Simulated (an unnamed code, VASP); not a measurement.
# InP in VASP and in the unnamed code

```
CELL_PARAMETERS angstrom
0.00000 2.91349 2.91349
2.91349 0.00000 2.91349
2.91349 2.91349 0.00000
ATOMIC_POSITIONS crystal
In 0.00000 0.00000 0.00000
P 0.75000 0.75000 0.75000
```

Alike in both runs: functional LDA; k mesh 10 × 10 × 10; occupations gaussian, width 0.02 eV; no spin polarisation.

The unnamed code relaxed the structure, and its values are those at the end. VASP's run is a single point on that final structure, the one shown.

|  | VASP | unnamed code |
| --- | --- | --- |
| version | VASP 6.6.1 | unnamed code |
| potentials or method | VASP PAW LDA potentials, release 64 (In_d, P), cutoff 520 eV | scalar-relativistic, plane waves, PAW |
| valence electrons in the cell | 18 | 18 |

VASP gave:

* gap on the k mesh at the Fermi level (eV): 0.61
* least direct gap on the mesh (eV): 0.61
* pressure (GPa): 0.0

Task: Estimate the unnamed code's values.

Result: gap on the k mesh at the Fermi level (eV): 0.57; least direct gap on the mesh (eV): 0.57; pressure (GPa): 0.0.

LDA's correlation is that of Perdew and Zunger in VASP and of Perdew and Wang (1992) in the unnamed code.

Run times:

- unnamed code: 11 s of wall time on 1 thread of an Intel Xeon 6975P-C (Granite Rapids), started by `dft run input.yaml --threads 1 --pin off --max-ram 2048MiB --backend cpu --events-out ev --progress --plain --runs-dir out`.

Each time is that of a single run on a shared host, so it is rough. The unnamed code's time covers its whole relaxation, of 4 steps. The unnamed code was a development build. These times show the scale of the cost.
